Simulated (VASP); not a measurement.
AlCl2, 12 atoms in the cell. It takes space group Pnma (No. 62, orthorhombic). Conventional cell: a = 7.067 Å, b = 4.244 Å, c = 8.446 Å, α = 90.00°, β = 90.00°, γ = 90.00°. Within 3.6 Å of Al (site symmetry m) lie 9 Cl at 2.75 to 3.19 Å. Cl (site symmetry m) has 4 Al at 2.75 to 2.82 Å and 8 Cl at 3.16 to 3.46 Å within 3.6 Å. Within 3.8 Å of Cl (site symmetry m) lie 5 Al at 2.90 to 3.19 Å and 10 Cl at 3.26 to 3.78 Å. 

```yaml
Program: VASP 6.6.1
Task: single point
Functional: PBE
Potentials_or_basis: VASP PAW PBE potentials, release 64 (Al, Cl)
Cutoff: 500 eV
k_mesh: 4 × 3 × 6
Occupations: methfessel-paxton, width 0.0149 eV
Spin: no spin polarisation
Dipole_correction: no
Further_INCAR_settings: ALGO = Normal; EDIFF = 1e-06; NBANDS = 46
```

Potentials or basis: VASP PAW PBE potentials, release 64 (Al, Cl).

Run with:

```console
$ cat potpaw_PBE.64/Al/POTCAR potpaw_PBE.64/Cl/POTCAR > POTCAR
$ mpirun -np 1 vasp_std > vasp.out
```

Hardware: 1 thread of Oxide Virtual Turin-like Processor, on a shared host.

How long does it take, and how much memory?

Wall time 3.8 min on 1 thread of Oxide Virtual Turin-like Processor, with other jobs on the host, peak memory 0.38 GiB. Counts: scf iterations 13, k points 24.
